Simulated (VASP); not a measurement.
# AlInSb2 (P-4m2) in VASP: single point with PBEsol

Aim: the single point of AlInSb2 with PBEsol.

Everything below comes from runs of VASP 6.6.1. Logs are shortened: lines on timing, memory, paths and dates and some standing lists are left out, and cuts for length are marked.

**1. The cell of the first run**

Symmetry: P-4m2, No. 115, tetragonal system. The conventional cell has a = 4.354 Å, b = 4.354 Å, c = 6.502 Å, α = 90.00°, β = 90.00°, γ = 90.00°. Within 3.7 Å of In (site symmetry -4m2) lie 4 Sb at 2.78 Å. Within 3.5 Å of Sb (site symmetry 2mm) lie 2 Al at 2.66 Å and 2 In at 2.78 Å. Within 3.5 Å of Al (site symmetry -4m2) lie 4 Sb at 2.66 Å.

**2. Single point, PBEsol**

The input, INCAR:

```
SYSTEM = AlInSb2
PREC     = Accurate       ! precision mode
ENCUT    = 400            ! plane-wave cutoff, eV
EDIFF    = 1E-6           ! SCF threshold, eV
ISMEAR   = -1             ! smearing method
SIGMA    = 0.05           ! smearing width, eV
LREAL    = .False.        ! projectors in reciprocal space
LASPH    = .True.         ! aspherical terms in the spheres
NELM     = 120            ! most SCF steps
ALGO     = Normal         ! electronic algorithm
ISIF     = 2              ! what is computed and relaxed
LWAVE    = .False.        ! write WAVECAR
LCHARG   = .False.        ! write CHGCAR
GGA      = PS             ! functional
NBANDS   = 21             ! bands
GGA_COMPAT= .False.
```

The input, KPOINTS:

```
regular mesh
0
Gamma
  6 6 4
  0 0 0
```

The input, POSCAR:

```
AlInSb2
1.0
    3.0786230000      3.0786230000      0.0000000000
   -3.0786230000      3.0786230000      0.0000000000
    0.0000000000      0.0000000000      6.5021100104
In Sb Al
1 2 1
Direct
    0.0000000000      0.0000000000      0.0122450000
    0.5000000000      0.0000000000      0.2783940000
    0.0000000000      0.5000000000      0.7461420000
    0.5000000000      0.5000000000      0.5122530000
```

Potentials or basis: VASP PAW PBE potentials, release 64 (In_d, Sb, Al).

Command:

```console
cat potpaw_PBE.64/In_d/POTCAR potpaw_PBE.64/Sb/POTCAR potpaw_PBE.64/Al/POTCAR > POTCAR
mpirun -np 1 vasp_std > vasp.out
```

OUTCAR:

```text
SYSTEM = AlInSb2
   PREC = Accurate
   ENCUT = 400
   EDIFF = 1E-6
   ISMEAR = -1
   LREAL = .False.
   LASPH = .True.
   NELM = 120
   ISIF = 2
   GGA = PS

 ion  position               nearest neighbor table
   1  0.000  0.000  0.012-   3 2.78   3 2.78   2 2.78   2 2.78
   2  0.500  0.000  0.278-   4 2.66   4 2.66   1 2.78   1 2.78
   3  0.000  0.500  0.746-   4 2.66   4 2.66   1 2.78   1 2.78
   4  0.500  0.500  0.512-   2 2.66   2 2.66   3 2.66   3 2.66

  LATTYP: Found a simple tetragonal cell.
 ALAT       =     4.3538304000
 C/A-ratio  =     1.4934228973

  Lattice vectors:

 A1 = (   3.0786230000,   3.0786230000,   0.0000000000)
 A2 = (  -3.0786230000,   3.0786230000,   0.0000000000)
 A3 = (   0.0000000000,   0.0000000000,   6.5021100104)

Analysis of symmetry for initial positions (statically):
=====================================================================
 Subroutine PRICEL returns:
 Original cell was already a primitive cell.

 Routine SETGRP: Setting up the symmetry group for a
 simple tetragonal supercell.

 Subroutine GETGRP returns: Found  4 space group operations
 (whereof  4 operations were pure point group operations)
 out of a pool of 16 trial point group operations.

The static configuration has the point symmetry C_2v.

Analysis of symmetry for dynamics (positions and initial velocities):
=====================================================================
 Subroutine PRICEL returns:
 Original cell was already a primitive cell.

 Routine SETGRP: Setting up the symmetry group for a
 simple tetragonal supercell.

 Subroutine GETGRP returns: Found  4 space group operations
 (whereof  4 operations were pure point group operations)
 out of a pool of 16 trial point group operations.

The dynamic configuration has the point symmetry C_2v.

 Subroutine INISYM returns: Found  4 space group operations
 (whereof  4 operations are pure point group operations),
 and found     1 'primitive' translations

----------------------------------------------------------------------------------------

                                     Primitive cell

  volume of cell :     123.2530

  direct lattice vectors                    reciprocal lattice vectors
     3.078623000  3.078623000  0.000000000     0.162410272  0.162410272  0.000000000
    -3.078623000  3.078623000  0.000000000    -0.162410272  0.162410272  0.000000000
     0.000000000  0.000000000  6.502110010     0.000000000  0.000000000  0.153796229

  length of vectors
     4.353830400  4.353830400  6.502110010     0.229682810  0.229682810  0.153796229

  position of ions in fractional coordinates (direct lattice)
     0.000000000  0.000000000  0.012245000
     0.500000000  0.000000000  0.278394000
     0.000000000  0.500000000  0.746142000
     0.500000000  0.500000000  0.512253000

  ion indices of the primitive-cell ions
   primitive index   ion index
                 1           1
                 2           2
                 3           3
                 4           4

----------------------------------------------------------------------------------------

 KPOINTS: regular mesh

Automatic generation of k-mesh.
 Grid dimensions read from file:
 generate k-points for:    6    6    4

 Generating k-lattice:

  Cartesian coordinates                     Fractional coordinates (reciprocal lattice)
     0.027068379  0.027068379  0.000000000     0.166666667  0.000000000  0.000000000
    -0.027068379  0.027068379  0.000000000     0.000000000  0.166666667  0.000000000
     0.000000000  0.000000000  0.038449057     0.000000000  0.000000000  0.250000000

  Length of vectors
     0.038280468  0.038280468  0.038449057

  Shift w.r.t. Gamma in fractional coordinates (k-lattice)
     0.000000000  0.000000000  0.000000000

 Subroutine IBZKPT returns following result:
 ===========================================

 Found     48 irreducible k-points:

 Following reciprocal coordinates:
            Coordinates               Weight
  0.000000  0.000000  0.000000      1.000000
  0.166667  0.000000  0.000000      2.000000
  0.000000  0.166667  0.000000      2.000000
  0.333333  0.000000  0.000000      2.000000
  0.000000  0.333333  0.000000      2.000000
  0.500000  0.000000  0.000000      1.000000
[... 16 lines left out ...]
  0.000000  0.500000  0.250000      2.000000
  0.166667  0.166667  0.250000      8.000000
 [... further k-points ...]
   k-points           NKPTS =     48   k-points in BZ     NKDIM =     48   number of bands    NBANDS=     21
   number of dos      NEDOS =    301   number of ions     NIONS =      4
   total plane-waves  NPLWV =  32928
   dimension x,y,z NGX =    28 NGY =   28 NGZ =   42
   dimension x,y,z NGXF=    56 NGYF=   56 NGZF=   84
   ions per type =               1   2   1
   NGX,Y,Z   is equivalent  to a cutoff of  10.69, 10.69, 10.74 a.u.
   NGXF,Y,Z  is equivalent  to a cutoff of  21.38, 21.38, 21.48 a.u.
 SYSTEM =  AlInSb2
   PREC   = accura    normal or accurate (medium, high low for compatibility)
   ISTART =      0    job   : 0-new  1-cont  2-samecut
   ICHARG =      2    charge: 1-file 2-atom 10-const
   ISPIN  =      1    spin polarized calculation?
   LNONCOLLINEAR =      F non collinear calculations
   LSORBIT =      F    spin-orbit coupling
   LASPH  =      T    aspherical Exc in radial PAW
   ENCUT  =  400.0 eV  29.40 Ry    5.42 a.u.   7.10  7.10 10.60*2*pi/ulx,y,z
   NELM   =    120;   NELMIN=  2; NELMDL= -5     # of ELM steps
   EDIFF  = 0.1E-05   stopping-criterion for ELM
   LREAL  =      F    real-space projection
   EDIFFG = 0.1E-04   stopping-criterion for IOM
   NSW    =      0    number of steps for IOM
   IBRION =     -1    ionic relax: 0-MD 1-quasi-New 2-CG
   NFREE  =      0    steps in history (QN), initial steepest desc. (CG)
   ISIF   =      2    stress and relaxation
   ISYM   =      2    0-nonsym 1-usesym 2-fastsym
   POTIM  = 0.5000    time-step for ionic-motion
   TEBEG  =    0.0;   TEEND  =   0.0 temperature during run
   PSTRESS=    0.0 pullay stress
   NELECT =      26.0000    total number of electrons
   NUPDOWN=      -1.0000    fix difference up-down
   EMIN   =  10.00;   EMAX   =-10.00  energy-range for DOS
   EFERMI =   0.00;   METHOD = LEGACY
   ISMEAR =    -1;   SIGMA  =   0.05  broadening in eV -4-tet -1-fermi 0-gaus
   EFERMI_NEDOS =   21; number of points for ismear=-14 and -15
   IALGO  =     38    algorithm
   IMIX   =      4    mixing-type and parameters
     AMIX     =   0.40;   BMIX     =  1.00
     AMIX_MAG =   1.60;   BMIX_MAG =  1.00
  volume/ion in A,a.u.               =      30.81       207.94
  Fermi-wavevector in a.u.,A,eV,Ry     =   0.974541  1.841616 12.921867  0.949730
  Thomas-Fermi vector in A             =   2.105009
   LORBIT       =      0    0 simple, 1 ext, 2 COOP (PROOUT), +10 PAW based schemes
   GGA     = PS    functional components
   LHFCALC =     F    Hartree Fock is set to
   AEXX    =    0.0000 exact exchange contribution
   IVDW    =     0    specifies the selected vdW correction
   LEPSILON=     F    determine dielectric tensor
   LRPA    =     F    only Hartree local field effects (RPA)
 non-spin polarized calculation
  energy-cutoff  :      400.00
  volume of cell :      123.25
 maximum number of plane-waves:      2254
   NGX = 15   NGY = 15   NGZ = 21

 number of electron      25.9999969 magnetization

 Free energy of the ion-electron system (eV)
  ---------------------------------------------------
  ext. energy  EPLUGINS =         0.00000000
  ---------------------------------------------------
  free energy    TOTEN  =       -16.47567306 eV

  energy without entropy =      -16.47552129  energy(sigma->0) =      -16.47559717

 E-fermi :   5.4361     XC(G=0):  -8.9285

 val. band max:        5.1779259159   @ k =   0.0000   0.0000   0.0000
 cond. band min:       5.6911743933   @ k =   0.5000   0.0000   0.5000
 fundamental gap:      0.5132484774
 Fermi energy:         5.4361442222

 k-point     1 :       0.0000    0.0000    0.0000
  band No.  band energies     occupation
      1      -9.4574      2.00000
      2      -9.3808      2.00000
      3      -9.3808      2.00000
      4      -9.3235      2.00000
      5      -9.3153      2.00000
      6      -5.8096      2.00000
[... 13 lines left out ...]
     20      11.0216      0.00000
     21      12.6050      0.00000

 k-point     2 :       0.1667    0.0000    0.0000
  band No.  band energies     occupation
      1      -9.4508      2.00000
      2      -9.3911      2.00000
      3      -9.3802      2.00000
      4      -9.3211      2.00000
      5      -9.3182      2.00000
      6      -5.6304      2.00000
[... 13 lines left out ...]
     20      11.8686      0.00000
     21      11.8783      0.00000

 k-point     3 :       0.0000    0.1667    0.0000
  band No.  band energies     occupation
      1      -9.4508      2.00000
      2      -9.3912      2.00000
      3      -9.3802      2.00000
      4      -9.3211      2.00000
      5      -9.3182      2.00000
      6      -5.6303      2.00000
[... 13 lines left out ...]
     20      11.8685      0.00000
     21      11.8783      0.00000

 k-point     4 :       0.3333    0.0000    0.0000
  band No.  band energies     occupation
      1      -9.4427      2.00000
      2      -9.4068      2.00000
      3      -9.3790      2.00000
      4      -9.3240      2.00000
      5      -9.3156      2.00000
      6      -5.1306      2.00000
[... 13 lines left out ...]
     20      10.7846      0.00000
     21      11.0861      0.00000

 k-point     5 :       0.0000    0.3333    0.0000
  band No.  band energies     occupation
      1      -9.4428      2.00000
      2      -9.4068      2.00000
      3      -9.3789      2.00000
      4      -9.3240      2.00000
      5      -9.3156      2.00000
      6      -5.1305      2.00000
[... 13 lines left out ...]
     20      10.7844      0.00000
     21      11.0862      0.00000
[... 382 lines left out ...]
     20      10.7608      0.00000
     21      11.0207      0.00000

 k-point    22 :       0.5000    0.0000    0.2500
  band No.  band energies     occupation
      1      -9.4454      2.00000
      2      -9.4094      2.00000
      3      -9.3784      2.00000
      4      -9.3269      2.00000
      5      -9.3119      2.00000
      6      -4.4693      2.00000
[... 13 lines left out ...]
     20      11.2387      0.00000
     21      11.6699      0.00000

 k-point    23 :       0.0000    0.5000    0.2500
  band No.  band energies     occupation
      1      -9.4455      2.00000
      2      -9.4094      2.00000
      3      -9.3784      2.00000
      4      -9.3269      2.00000
      5      -9.3119      2.00000
      6      -4.4691      2.00000
[... 13 lines left out ...]
     20      11.2388      0.00000
     21      11.6701      0.00000

 k-point    24 :       0.1667    0.1667    0.2500
  band No.  band energies     occupation
      1      -9.4459      2.00000
      2      -9.3965      2.00000
      3      -9.3827      2.00000
      4      -9.3214      2.00000
      5      -9.3185      2.00000
      6      -5.2830      2.00000
[... 13 lines left out ...]
     20       9.9038      0.00000
     21      11.4374      0.00000

 [... further k-points ...]
[... 5 lines left out ...]
  --------------------------------------------------------------------------------------
  -------------------------------------------------------------------------------------
  Total        1.7999930      1.7999930      0.1512321     -0.0021409      0.0000000      0.0000000
  in kB       23.3982879     23.3982879      1.9658809     -0.0278300      0.0000000      0.0000000
  external PRESSURE =      16.2541523 kB  Pullay stress =       0.0000000 kB

 VOLUME and BASIS-vectors are now :
 -----------------------------------------------------------------------------
  energy-cutoff  :      400.00
  volume of cell :      123.25
      direct lattice vectors                 reciprocal lattice vectors
     3.078623000  3.078623000  0.000000000     0.162410272  0.162410272  0.000000000
    -3.078623000  3.078623000  0.000000000    -0.162410272  0.162410272  0.000000000
     0.000000000  0.000000000  6.502110010     0.000000000  0.000000000  0.153796229

 POSITION                                       TOTAL-FORCE (eV/Angst)
 -----------------------------------------------------------------------------------
      0.00000      0.00000      0.07962         0.000000      0.000000      0.001476
      1.53931      1.53931      1.81015         0.000000      0.000000     -0.030741
     -1.53931      1.53931      4.85150        -0.000000      0.000000      0.028627
      0.00000      3.07862      3.33073         0.000000      0.000000      0.000638
 -----------------------------------------------------------------------------------
    total drift:                               -0.000000     -0.000000      0.000227

  FREE ENERGIE OF THE ION-ELECTRON SYSTEM (eV)
  ---------------------------------------------------
  free  energy   TOTEN  =       -16.4756730598 eV

  energy  without entropy=      -16.4755212866  energy(sigma->0) =      -16.47559717
```

Run time: 49 s. Hardware: 1 thread of Intel Xeon (Emerald Rapids), shared host; peak memory 0.24 GiB.

What came out:

- Free energy: -16.4757 eV
- Pressure: 1.6 GPa
- Largest force: 0.031 eV/Å
- Band gap on the k mesh: 0.51 eV (least direct gap 0.57 eV)

Forces on the atoms (eV/Å):
```
In   0.000  0.000  0.001
Sb   0.000  0.000 -0.031
Sb   0.000  0.000  0.029
Al   0.000  0.000  0.001
```

Stress tensor (GPa, compression positive):
```
2.34 0.00 0.00
0.00 2.34 0.00
0.00 0.00 0.20
```

Caveat: semilocal functionals underestimate gaps, and a narrow one can read as zero; the PAW data sets were made with another functional, which shifts forces and pressure a little; spin-orbit coupling is left out, which moves the levels of the heavy elements. A k mesh can miss the band edges.
